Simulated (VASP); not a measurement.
Here is a VASP 6.6.1 calculation.

INCAR

```
  PREC = Accurate
  ENCUT = 400
  EDIFF = 1E-6
  ISMEAR = 0
  SIGMA = 0.05
  LREAL = False
  LASPH = True
  NELM = 120
  ALGO = Normal
  ISIF = 2
  LWAVE = False
  LCHARG = False
  LDIPOL = True
  IDIPOL = 3
  DIPOL = 0.5 0.5 0.346
  GGA = PE
  NBANDS = 28
  GGA_COMPAT = False
  NELMDL = -8
```

File KPOINTS:

```
Automatic mesh
0
Gamma
  6 6 1
```

Contents of POSCAR:

```
CdTeH
1.0
    4.6794578624      0.0000000000      0.0000000000
   -2.3397289312      4.0525293848      0.0000000000
    0.0000000000      0.0000000000     22.5807281007
Te Cd H
2 2 2
Direct
    0.0000000000      0.0000000000      0.1771422065
    0.3333333333      0.6666666667      0.3590151309
    0.3333333333      0.6666666667      0.2194433374
    0.6666666667      0.3333333333      0.3800022773
    0.5938109334      0.4061890666      0.4707876581
    0.7395224000      0.2604776000      0.4707876581
```

Potentials or basis: VASP PAW PBE potentials, release 64 (Te, Cd, H).

Run with:

```sh
$ cat potpaw_PBE.64/Te/POTCAR potpaw_PBE.64/Cd/POTCAR potpaw_PBE.64/H/POTCAR > POTCAR
$ mpirun -np 1 vasp_std > vasp.out
```

Q: What does it give for the largest force?

A: 3.643 eV/Å.

Q: What does it give for the band gap on the k mesh?

A: Zero (filled and empty bands touch).

Forces in eV/Å, atoms in the order of the input:
```
Te   0.003 -0.002  0.420
Te   0.084 -0.048 -0.332
Cd   0.004 -0.002 -0.413
Cd   0.017 -0.010 -0.151
H    3.039 -1.755  0.223
H   -3.147  1.817  0.253
```

Caveat: spin-orbit coupling is left out, which moves the levels of the heavy elements.

Run time: the PBE single point behind this (6 atoms in its input) took 7.9 min (wall time) on one MPI rank of Intel Xeon 8481C. The host was shared with other jobs.
